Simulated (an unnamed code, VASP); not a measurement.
**Ni3Hg: VASP beside the unnamed code**

Contents of INCAR:

```
PREC     = Accurate       # precision mode
ENCUT    = 520            # plane-wave cutoff, eV
EDIFF    = 1E-6           # SCF threshold, eV
ISMEAR   = 0              # smearing method
SIGMA    = 0.1            # smearing width, eV
LREAL    = False          # projectors in reciprocal space
LASPH    = True           # aspherical terms in the spheres
NELM     = 150            # most SCF steps
ALGO     = Normal         # electronic algorithm
ISIF     = 2              # what is computed and relaxed
LWAVE    = False          # write WAVECAR
LCHARG   = False          # write CHGCAR
ISPIN    = 2              # spin polarisation
MAGMOM   = 2 2 2 0        # initial moments
LORBIT   = 11             # projections on sites
LMAXMIX  = 4              # l up to which the mixer works
GGA      = PE             # functional
NBANDS   = 33             # bands
```

File KPOINTS:

```
Automatic mesh
0
Gamma
  6 6 6
```

POSCAR

```
Ni3Hg
1.0
    3.7449110000      0.0000000000      0.0000000000
    0.0000000000      3.7449110000      0.0000000000
    0.0000000000      0.0000000000      3.7449110000
Ni Hg
3 1
Direct
    0.0000000000      0.5000000000      0.5000000000
    0.5000000000      0.0000000000      0.5000000000
    0.5000000000      0.5000000000      0.0000000000
    0.0000000000      0.0000000000      0.0000000000
```

Input for the unnamed code:

```yaml
crystal:
  lattice:
    - [3.744911, 0.0, 0.0]
    - [0.0, 3.744911, 0.0]
    - [0.0, 0.0, 3.744911]
  atoms:
    - { symbol: Ni, position: [0.0, 0.5, 0.5], spin: 2.0 }
    - { symbol: Ni, position: [0.5, 0.0, 0.5], spin: 2.0 }
    - { symbol: Ni, position: [0.5, 0.5, 0.0], spin: 2.0 }
    - { symbol: Hg, position: [0.0, 0.0, 0.0] }
basis:
  ecutwfc: 420
kpoints:
  mp_grid: { grid: [6, 6, 6] }
hamiltonian:
  xc: pbe
scf:
  occupations: { method: gaussian, width: 0.1 }
  lower_state_search: "off"
output:
  forces: true
  stress: true
  eigenvalues: true
  populations: true
magnetization:
  spin_polarized: true
```

Alike in both runs: task single point; functional PBE; k mesh 6 × 6 × 6; occupations gaussian, width 0.1 eV; collinear spin.

```csv
,VASP,unnamed code
version,VASP 6.6.1,unnamed code
potentials or method,"VASP PAW PBE potentials, release 64 (Ni, Hg)","scalar-relativistic, plane waves, PAW"
plane-wave cutoff (eV),520,420
valence electrons in the cell,42,74
```

|  | VASP | unnamed code | unnamed code less VASP |
| --- | --- | --- | --- |
| gap on the k mesh at the Fermi level (eV) | none | none | - |
| pressure (GPa) | 2.1 | 1.0 | -1.08 |
| net moment per atom (μB) | 0.30 | 0.30 | +0.006 |
| size of the moment on the site where the two differ most (μB) | 0.41 | 0.43 | +0.017 |

Site moments also hang on the region over which each program counts them. A gap of «none» marks a metal or a gap that the smearing closes. VASP's potentials hold 42 valence electrons a cell and the unnamed code's 74, so a difference there can come from the potentials and not from the codes.

Neither program's run includes spin-orbit coupling.

How long it took:

|  | VASP | unnamed code |
| --- | --- | --- |
| wall time | not given | 8.7 s |
| run on | 1 core | 1 thread |
| processor | Intel Xeon Platinum 8559C (Emerald Rapids) | Arm Neoverse V2 |
| launch command | `mpirun -np 1 vasp_std > vasp.out` | `dft run input.yaml --threads 1 --pin off --max-ram 2560MiB --backend cpu --events-out ev --progress --plain --runs-dir out` |

Each time is that of a single run on a shared host, so it is rough. A run may also have computed things that aren't shown. The unnamed code was a development build.
